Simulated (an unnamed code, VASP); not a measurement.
**SnGe5: VASP beside the unnamed code**

```
Ge Sn
1.0
     4.13925    0.00000    0.00000
    -2.06963    3.58470    0.00000
     0.00000    0.00000   10.07272
Ge Sn
5 1
Cartesian
  0.0000 0.0000 -0.1376
  2.0696 1.1949 6.7085
  0.0000 2.3898 3.4963
  2.0696 1.1949 9.1719
  0.0000 2.3898 5.9485
  0.0000 0.0000 2.5125
```

Alike in both runs: task single point; functional r2SCAN; k mesh 12 × 12 × 4; occupations fermi-dirac, width 0.02 eV; no spin polarisation.

|  | VASP | unnamed code |
| --- | --- | --- |
| version | VASP 6.6.1 | unnamed code |
| potentials or method | VASP PAW PBE potentials, release 64 (Ge_d, Sn_d) | plane waves, PAW |
| plane-wave cutoff (eV) | 520 | 500 |
| valence electrons in the cell | 84 | 84 |

```csv
,VASP,unnamed code,unnamed code less VASP
pressure (GPa),-0.2,-0.2,-0.01
"traceless stress, the component that is largest in VASP (GPa)",0.48,0.49,+0.005
rms of the force components (eV/Å),0.044,0.046,+0.0014
```

VASP's potentials were made for PBE, not for r2SCAN. Atom by atom the forces differ by 0.003 eV/Å (rms over components).

How long it took:

|  | VASP | unnamed code |
| --- | --- | --- |
| wall time | not given | 64 s |
| run on | 1 core | 2 threads |
| processor | virtual AMD Turin | Arm Neoverse V1 |
| launch command | `mpirun -np 1 vasp_std > vasp.out` | `dft run input.yaml --threads 2 --pin off --max-ram 3686MiB --backend cpu --events-out ev --progress --plain --runs-dir out` |

Each run was timed once on a host shared with other jobs, which can slow it. A time includes anything else that the run computed. The unnamed code was a development build. These times show the scale of the cost.
